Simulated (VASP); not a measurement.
# InAs in VASP: further runs

The runs below take InAs through single point, with PBE+D3(BJ).

Program: VASP 6.6.1. These are calculated values, not measurements. Logs are shortened: lines on timing, memory, paths and dates and some standing lists are left out, and cuts for length are marked.

## (1) The cell of the first run

The cell holds a slab with vacuum, 4 atoms: a = 4.335 Å, b = 4.335 Å, c = 18.839 Å, α = 90.00°, β = 90.00°, γ = 120.00°.

## (2) Single point, PBE+D3(BJ) (layers slid over each other)

The input, INCAR:

```
SYSTEM = InAs
  ALGO = Normal
  DIPOL = 0.5 0.5 0.387
  EDIFF = 1E-6
  ENCUT = 400
  GGA = PE
  GGA_COMPAT = .FALSE.
  IDIPOL = 3
  ISIF = 2
  ISMEAR = 0
  IVDW = 12
  LASPH = .TRUE.
  LCHARG = .TRUE.
  LDIPOL = .TRUE.
  LELF = .TRUE.
  LREAL = .FALSE.
  LVACPOTAV = .TRUE.
  LVHAR = .TRUE.
  LWAVE = .FALSE.
  NBANDS = 26
  NELM = 120
  NELMDL = -8
  PREC = Accurate
  SIGMA = 0.05
```

The input, KPOINTS:

```
k-points
0
G
  6 6 1
  0 0 0
```

The input, POSCAR:

```
InAs
1.0
    4.3353547912      0.0000000000      0.0000000000
   -2.1676773956      3.7545273836      0.0000000000
    0.0000000000      0.0000000000     18.8390652132
In As
2 2
Direct
    0.3333333333      0.6666666667      0.2744049425
    1.0000000000      0.0000000000      0.5350087756
    0.6666666667      0.3333333333      0.2388653550
    0.6666666667      0.3333333333      0.4994691881
```

Potentials or basis: VASP PAW PBE potentials, release 64 (In_d, As).

Launch:

```bash
> cat potpaw_PBE.64/In_d/POTCAR potpaw_PBE.64/As/POTCAR > POTCAR
> mpirun -np 1 vasp_std > vasp.out
```

OUTCAR:

```text
SYSTEM = InAs
   EDIFF = 1E-6
   ENCUT = 400
   GGA = PE
   ISIF = 2
   ISMEAR = 0
   IVDW = 12
   LASPH = .TRUE.
   LREAL = .FALSE.
   NELM = 120
   NELMDL = -8
   PREC = Accurate
 IVDW          = 12

 ion  position               nearest neighbor table
   1  0.333  0.667  0.274-   3 2.59   3 2.59   3 2.59
   2  0.000  0.000  0.535-   4 2.59   4 2.59   4 2.59
   3  0.667  0.333  0.239-   1 2.59   1 2.59   1 2.59
   4  0.667  0.333  0.499-   2 2.59   2 2.59   2 2.59

  LATTYP: Found a hexagonal cell.
 ALAT       =     4.3353547912
 C/A-ratio  =     4.3454494777

  Lattice vectors:

 A1 = (   4.3353547912,   0.0000000000,   0.0000000000)
 A2 = (  -2.1676773956,   3.7545273836,   0.0000000000)
 A3 = (   0.0000000000,   0.0000000000,  18.8390652132)

Analysis of symmetry for initial positions (statically):
=====================================================================
 Subroutine PRICEL returns:
 Original cell was already a primitive cell.

 Routine SETGRP: Setting up the symmetry group for a
 hexagonal supercell.

 Subroutine GETGRP returns: Found  6 space group operations
 (whereof  6 operations were pure point group operations)
 out of a pool of 24 trial point group operations.

The static configuration has the point symmetry C_3v.

Analysis of symmetry for dynamics (positions and initial velocities):
=====================================================================
 Subroutine PRICEL returns:
 Original cell was already a primitive cell.

 Routine SETGRP: Setting up the symmetry group for a
 hexagonal supercell.

 Subroutine GETGRP returns: Found  6 space group operations
 (whereof  6 operations were pure point group operations)
 out of a pool of 24 trial point group operations.

The dynamic configuration has the point symmetry C_3v.

 Subroutine INISYM returns: Found  6 space group operations
 (whereof  6 operations are pure point group operations),
 and found     1 'primitive' translations

----------------------------------------------------------------------------------------

                                     Primitive cell

  volume of cell :     306.6474

  direct lattice vectors                    reciprocal lattice vectors
     4.335354791  0.000000000  0.000000000     0.230661629  0.133172554  0.000000000
    -2.167677396  3.754527384  0.000000000     0.000000000  0.266345108  0.000000000
     0.000000000  0.000000000 18.839065213     0.000000000  0.000000000  0.053081190

  length of vectors
     4.335354791  4.335354791 18.839065213     0.266345108  0.266345108  0.053081190

  position of ions in fractional coordinates (direct lattice)
     0.333333333  0.666666667  0.274404942
     0.000000000  0.000000000  0.535008776
     0.666666667  0.333333333  0.238865355
     0.666666667  0.333333333  0.499469188

  ion indices of the primitive-cell ions
   primitive index   ion index
                 1           1
                 2           2
                 3           3
                 4           4

----------------------------------------------------------------------------------------

 KPOINTS: k-points

Automatic generation of k-mesh.
 Grid dimensions read from file:
 generate k-points for:    6    6    1

 Generating k-lattice:

  Cartesian coordinates                     Fractional coordinates (reciprocal lattice)
     0.038443605  0.022195426  0.000000000     0.166666667 -0.000000000  0.000000000
     0.000000000  0.044390851  0.000000000     0.000000000  0.166666667  0.000000000
     0.000000000  0.000000000  0.053081190     0.000000000  0.000000000  1.000000000

  Length of vectors
     0.044390851  0.044390851  0.053081190

  Shift w.r.t. Gamma in fractional coordinates (k-lattice)
     0.000000000  0.000000000  0.000000000

 Subroutine IBZKPT returns following result:
 ===========================================

 Found      7 irreducible k-points:

 Following reciprocal coordinates:
            Coordinates               Weight
  0.000000  0.000000  0.000000      1.000000
  0.166667  0.000000  0.000000      6.000000
  0.333333  0.000000  0.000000      6.000000
  0.500000  0.000000  0.000000      3.000000
  0.166667  0.166667  0.000000      6.000000
  0.333333  0.166667  0.000000     12.000000
  0.333333  0.333333  0.000000      2.000000
   k-points           NKPTS =      7   k-points in BZ     NKDIM =      7   number of bands    NBANDS=     26
   number of dos      NEDOS =    301   number of ions     NIONS =      4
   total plane-waves  NPLWV =  98784
   dimension x,y,z NGX =    28 NGY =   28 NGZ =  126
   dimension x,y,z NGXF=    56 NGYF=   56 NGZF=  252
   ions per type =               2   2
   NGX,Y,Z   is equivalent  to a cutoff of  10.74, 10.74, 11.12 a.u.
   NGXF,Y,Z  is equivalent  to a cutoff of  21.47, 21.47, 22.24 a.u.
 SYSTEM =  InAs
   PREC   = accura    normal or accurate (medium, high low for compatibility)
   ISTART =      0    job   : 0-new  1-cont  2-samecut
   ICHARG =      2    charge: 1-file 2-atom 10-const
   ISPIN  =      1    spin polarized calculation?
   LNONCOLLINEAR =      F non collinear calculations
   LSORBIT =      F    spin-orbit coupling
   LASPH  =      T    aspherical Exc in radial PAW
   ENCUT  =  400.0 eV  29.40 Ry    5.42 a.u.   7.07  7.07 30.72*2*pi/ulx,y,z
   NELM   =    120;   NELMIN=  2; NELMDL= -8     # of ELM steps
   EDIFF  = 0.1E-05   stopping-criterion for ELM
   LREAL  =      F    real-space projection
   EDIFFG = 0.1E-04   stopping-criterion for IOM
   NSW    =      0    number of steps for IOM
   IBRION =     -1    ionic relax: 0-MD 1-quasi-New 2-CG
   NFREE  =      0    steps in history (QN), initial steepest desc. (CG)
   ISIF   =      2    stress and relaxation
   ISYM   =      2    0-nonsym 1-usesym 2-fastsym
   POTIM  = 0.5000    time-step for ionic-motion
   TEBEG  =    0.0;   TEEND  =   0.0 temperature during run
   PSTRESS=    0.0 pullay stress
   NELECT =      36.0000    total number of electrons
   NUPDOWN=      -1.0000    fix difference up-down
   EMIN   =  10.00;   EMAX   =-10.00  energy-range for DOS
   EFERMI =   0.00;   METHOD = LEGACY
   ISMEAR =     0;   SIGMA  =   0.05  broadening in eV -4-tet -1-fermi 0-gaus
   EFERMI_NEDOS =   21; number of points for ismear=-14 and -15
   IALGO  =     38    algorithm
   IMIX   =      4    mixing-type and parameters
     AMIX     =   0.40;   BMIX     =  1.00
     AMIX_MAG =   1.60;   BMIX_MAG =  1.00
  volume/ion in A,a.u.               =      76.66       517.34
  Fermi-wavevector in a.u.,A,eV,Ry     =   0.801609  1.514821  8.742790  0.642577
  Thomas-Fermi vector in A             =   1.909129
   LORBIT       =      0    0 simple, 1 ext, 2 COOP (PROOUT), +10 PAW based schemes
   GGA     = PE    functional components
   LHFCALC =     F    Hartree Fock is set to
   AEXX    =    0.0000 exact exchange contribution
   IVDW    =    12    specifies the selected vdW correction
   LEPSILON=     F    determine dielectric tensor
   LRPA    =     F    only Hartree local field effects (RPA)
 non-spin polarized calculation
 Gauss-broadening in eV      SIGMA  =   0.05
  energy-cutoff  :      400.00
  volume of cell :      306.65
 maximum number of plane-waves:      5613
   NGX = 15   NGY = 15   NGZ = 61

 number of electron      36.0000005 magnetization

 dipolmoment           0.000000      0.000000     -0.148717 electrons x Angstroem

 Free energy of the ion-electron system (eV)
  ---------------------------------------------------
  ext. energy  EPLUGINS =         0.00000000
  ---------------------------------------------------
  free energy    TOTEN  =       -13.81715668 eV

  energy without entropy =      -13.81661333  energy(sigma->0) =      -13.81688500

 E-fermi :  -1.3069     XC(G=0):  -4.2374

 val. band max:       -1.3790173928   @ k =   0.3333   0.3333   0.0000
 cond. band min:      -1.2525250842   @ k =   0.0000   0.0000   0.0000
 fundamental gap:      0.1264923086
 Fermi energy:        -1.3069077755

 k-point     1 :       0.0000    0.0000    0.0000
  band No.  band energies     occupation
      1     -16.1919      2.00000
      2     -16.0784      2.00000
      3     -16.0784      2.00000
      4     -15.9930      2.00000
      5     -15.9930      2.00000
      6     -15.4785      2.00000
[... 18 lines left out ...]
     25       3.0138      0.00000
     26       3.6047      0.00000

 k-point     2 :       0.1667    0.0000    0.0000
  band No.  band energies     occupation
      1     -16.1879      2.00000
      2     -16.0875      2.00000
      3     -16.0736      2.00000
      4     -15.9971      2.00000
      5     -15.9844      2.00000
      6     -15.4743      2.00000
[... 18 lines left out ...]
     25       3.4293      0.00000
     26       3.6536      0.00000

 k-point     3 :       0.3333    0.0000    0.0000
  band No.  band energies     occupation
      1     -16.1921      2.00000
      2     -16.0942      2.00000
      3     -16.0676      2.00000
      4     -16.0047      2.00000
      5     -15.9634      2.00000
      6     -15.4779      2.00000
[... 18 lines left out ...]
     25       4.4163      0.00000
     26       4.9655      0.00000

 k-point     4 :       0.5000    0.0000    0.0000
  band No.  band energies     occupation
      1     -16.2000      2.00000
      2     -16.0922      2.00000
      3     -16.0660      2.00000
      4     -16.0080      2.00000
      5     -15.9514      2.00000
      6     -15.4855      2.00000
[... 18 lines left out ...]
     25       4.8306      0.00000
     26       5.2713      0.00000

 k-point     5 :       0.1667    0.1667    0.0000
  band No.  band energies     occupation
      1     -16.1868      2.00000
      2     -16.0953      2.00000
      3     -16.0695      2.00000
      4     -16.0018      2.00000
      5     -15.9710      2.00000
      6     -15.4728      2.00000
[... 18 lines left out ...]
     25       3.4769      0.00000
     26       4.3487      0.00000

 k-point     6 :       0.3333    0.1667    0.0000
  band No.  band energies     occupation
      1     -16.1918      2.00000
      2     -16.0946      2.00000
      3     -16.0688      2.00000
      4     -16.0052      2.00000
      5     -15.9580      2.00000
      6     -15.4773      2.00000
[... 18 lines left out ...]
     25       4.4725      0.00000
     26       4.7620      0.00000

 k-point     7 :       0.3333    0.3333    0.0000
  band No.  band energies     occupation
      1     -16.1874      2.00000
      2     -16.0948      2.00000
      3     -16.0713      2.00000
      4     -16.0033      2.00000
      5     -15.9602      2.00000
      6     -15.4727      2.00000
[... 18 lines left out ...]
     25       4.3496      0.00000
     26       5.1990      0.00000

------------------------ aborting loop because EDIFF is reached ----------------------------------------

 Edisp (eV)   -0.68035

 E8    (eV) :    -0.3224

  FORCE on cell =-STRESS in cart. coord.  units (eV):
  Direction    XX          YY          ZZ          XY          YZ          ZX
  --------------------------------------------------------------------------------------
  -------------------------------------------------------------------------------------
  Total      -0.06139    -0.06139    -0.43724     0.00000    -0.00000     0.00000
  in kB      -0.32075    -0.32075    -2.28451     0.00000    -0.00000     0.00000
  external pressure =       -0.98 kB  Pullay stress =        0.00 kB

 VOLUME and BASIS-vectors are now :
 -----------------------------------------------------------------------------
  energy-cutoff  :      400.00
  volume of cell :      306.65
      direct lattice vectors                 reciprocal lattice vectors
     4.335354791  0.000000000  0.000000000     0.230661629  0.133172554  0.000000000
    -2.167677396  3.754527384  0.000000000     0.000000000  0.266345108  0.000000000
     0.000000000  0.000000000 18.839065213     0.000000000  0.000000000  0.053081190

 POSITION                                       TOTAL-FORCE (eV/Angst)
 -----------------------------------------------------------------------------------
     -0.00000      2.50302      5.16953        -0.000000      0.000000      0.097517
      0.00000      0.00000     10.07907         0.000000     -0.000000      0.008793
      2.16768      1.25151      4.50000         0.000000     -0.000000     -0.004495
      2.16768      1.25151      9.40953         0.000000      0.000000     -0.101815
 -----------------------------------------------------------------------------------
    total drift:                               -0.000001      0.000001     -0.000286

  FREE ENERGIE OF THE ION-ELECTRON SYSTEM (eV)
  ---------------------------------------------------
  free  energy   TOTEN  =       -14.4975108195 eV

  energy  without entropy=      -14.4969674722  energy(sigma->0) =      -14.49723915

 vacuum level on the upper side and lower side of the slab         2.429         4.081
```

Wall time 1.7 min (1 thread of Intel Xeon 8481C, shared host); peak memory 0.31 GiB.

Results:

* Free energy: -14.4975 eV
* Largest force: 0.102 eV/Å
* Band gap on the k mesh: 0.13 eV (least direct gap 0.14 eV)
* Dispersion energy per atom: -0.170 eV

Forces on the atoms (eV/Å):
```
In   0.000  0.000  0.098
In   0.000  0.000  0.009
As   0.000  0.000 -0.004
As   0.000  0.000 -0.102
```

Caveat: the cell differs from its parent crystal (layers slid over each other); semilocal functionals underestimate gaps, and a narrow one can read as zero; spin-orbit coupling is left out, which moves the levels of the heavy elements.

## (3) Single point, PBE+D3(BJ) (layers slid over each other)

The input, INCAR:

```
SYSTEM = InAs
  PREC = Accurate
  ENCUT = 400
  EDIFF = 1E-6
  ISMEAR = 0
  SIGMA = 0.05
  LREAL = .FALSE.
  LASPH = .TRUE.
  NELM = 120
  ALGO = Normal
  ISIF = 2
  LWAVE = .FALSE.
  LCHARG = .FALSE.
  LDIPOL = .TRUE.
  IDIPOL = 3
  DIPOL = 0.5 0.5 0.366
  GGA = PE
  IVDW = 12
  NBANDS = 26
  GGA_COMPAT = .FALSE.
  NELMDL = -8
```

The input, KPOINTS:

```
Automatic mesh
0
G
  6 6 1
  0 0 0
```

The input, POSCAR:

```
InAs
1.0
    4.3353547912      0.0000000000      0.0000000000
   -2.1676773956      3.7545273836      0.0000000000
    0.0000000000      0.0000000000     18.8390652132
In As
2 2
Direct
    0.3333333333      0.6666666667      0.2744049425
    1.0000000000      0.0000000000      0.4925438236
    0.6666666667      0.3333333333      0.2388653550
    0.6666666667      0.3333333333      0.4570042361
```

Potentials or basis: VASP PAW PBE potentials, release 64 (In_d, As).

Launch:

```bash
> cat potpaw_PBE.64/In_d/POTCAR potpaw_PBE.64/As/POTCAR > POTCAR
> mpirun -np 1 vasp_std > vasp.out
```

OUTCAR:

```text
SYSTEM = InAs
   PREC = Accurate
   ENCUT = 400
   EDIFF = 1E-6
   ISMEAR = 0
   LREAL = .FALSE.
   LASPH = .TRUE.
   NELM = 120
   ISIF = 2
   GGA = PE
   IVDW = 12
   NELMDL = -8
 IVDW          = 12

 ion  position               nearest neighbor table
   1  0.333  0.667  0.274-   3 2.59   3 2.59   3 2.59
   2  0.000  0.000  0.493-   4 2.59   4 2.59   4 2.59
   3  0.667  0.333  0.239-   1 2.59   1 2.59   1 2.59
   4  0.667  0.333  0.457-   2 2.59   2 2.59   2 2.59

[... 391 lines left out ...]
  Direction    XX          YY          ZZ          XY          YZ          ZX
  --------------------------------------------------------------------------------------
  -------------------------------------------------------------------------------------
  Total      -0.00254    -0.00254     0.13212     0.00000     0.00000     0.00000
  in kB      -0.01327    -0.01327     0.69031     0.00000     0.00000     0.00000
  external pressure =        0.22 kB  Pullay stress =        0.00 kB

 VOLUME and BASIS-vectors are now :
 -----------------------------------------------------------------------------
  energy-cutoff  :      400.00
  volume of cell :      306.65
      direct lattice vectors                 reciprocal lattice vectors
     4.335354791  0.000000000  0.000000000     0.230661629  0.133172554  0.000000000
    -2.167677396  3.754527384  0.000000000     0.000000000  0.266345108  0.000000000
     0.000000000  0.000000000 18.839065213     0.000000000  0.000000000  0.053081190

 POSITION                                       TOTAL-FORCE (eV/Angst)
 -----------------------------------------------------------------------------------
     -0.00000      2.50302      5.16953         0.000000     -0.000000      0.108507
      0.00000      0.00000      9.27907        -0.000000      0.000000      0.154673
      2.16768      1.25151      4.50000        -0.000000      0.000000     -0.109146
      2.16768      1.25151      8.60953         0.000000     -0.000000     -0.154034
 -----------------------------------------------------------------------------------
    total drift:                               -0.000001      0.000001     -0.001276

  FREE ENERGIE OF THE ION-ELECTRON SYSTEM (eV)
  ---------------------------------------------------
  free  energy   TOTEN  =       -14.5528148866 eV

  energy  without entropy=      -14.5525222999  energy(sigma->0) =      -14.55266859

 vacuum level on the upper side and lower side of the slab         2.608         3.922
```

OSZICAR:

```text
N       E                     dE             d eps       ncg     rms          rms(c)
DAV:   1     0.255153394822E+03    0.25515E+03   -0.13016E+04   388   0.938E+02
DAV:   2     0.102277954456E+02   -0.24493E+03   -0.24020E+03   416   0.269E+02
DAV:   3    -0.137267265609E+02   -0.23955E+02   -0.23817E+02   454   0.111E+02
[... 17 lines left out ...]
DAV:  21    -0.137805881490E+02   -0.21632E-04   -0.52104E-07   350   0.454E-03    0.196E-03
DAV:  22    -0.137806149405E+02   -0.26792E-04   -0.17865E-06   324   0.505E-03    0.131E-03
DAV:  23    -0.137806173734E+02   -0.24329E-05   -0.80750E-08   320   0.249E-03    0.636E-04
DAV:  24    -0.137806209865E+02   -0.36131E-05   -0.20441E-07   270   0.130E-03    0.901E-04
DAV:  25    -0.137806214490E+02   -0.46249E-06   -0.27561E-08   350   0.115E-03
   1 F= -.14552815E+02 E0= -.14552669E+02  d E =-.292587E-03
```

stdout:

```text
POSCAR found type information on POSCAR InAs
 POSCAR found :  2 types and       4 ions
 scaLAPACK will be used
 LDA part: xc-table for (Slater+PW92), standard interpolation
 POSCAR, INCAR and KPOINTS ok, starting setup
 FFT: planning ... GRIDC
 FFT: planning ... GRID_SOFT
 FFT: planning ... GRID
 WAVECAR not read
 entering main loop
```

It took 56 s on 1 thread of Intel Xeon (Emerald Rapids), shared host; peak memory 0.32 GiB.

Results:

```yaml
Free_energy: -14.5528 eV
Largest_force: 0.155 eV/Å
Band_gap_on_the_k_mesh: 0.14 eV (least direct gap 0.42 eV)
Dispersion_energy_per_atom: -0.193 eV
```

Forces on the atoms (eV/Å):
```
In   0.000  0.000  0.109
In   0.000  0.000  0.155
As   0.000  0.000 -0.109
As   0.000  0.000 -0.154
```

Caveat: the cell differs from its parent crystal (layers slid over each other); semilocal functionals underestimate gaps, and a narrow one can read as zero; spin-orbit coupling is left out, which moves the levels of the heavy elements.
